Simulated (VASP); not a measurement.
Runs of VASP 6.6.1 on C. The structure is that of space group Fm-3m (No. 225), or close to it. The cells are those of the table. 

```csv
cell,gap on the mesh (eV),pressure (GPa)
"a = 2.134 Å, angles 60.0°, 1 atom",none,10.6
"a = 2.149 Å, angles 60.0°, 1 atom",none,(b)
"a = 2.193 Å, angles 60.0°, 1 atom",none,-2.7
"a = 2.222 Å, angles 60.0°, 1 atom",none,-7.7
"a = 2.208 Å, angles 60.0°, 1 atom",none,(a)
```

Alike in all rows: task single point; level PBE; potentials or basis VASP PAW PBE potentials, release 64 (C); no spin polarisation; k mesh 61 × 61 × 61; cutoff (eV) 520; smearing fermi-dirac 0.0612256 eV.

Task: Fill in the values left out.

Result: (a) -5.3; (b) 6.8.

Caveats: the cell stands under pressure (at least some runs); the cell stands under tension (at least some runs).

A gap of «none» marks levels without a gap at the run's occupations.

Run times: 5 timed runs behind this (PBE single point) needed 54 s to 2.9 min of wall time each (median 2.4 min), on one MPI rank of AMD EPYC 9755 or Intel Xeon 8481C. Launch command: `mpirun -np 1 vasp_std > vasp.out`. The hosts were shared, so the times are rough.
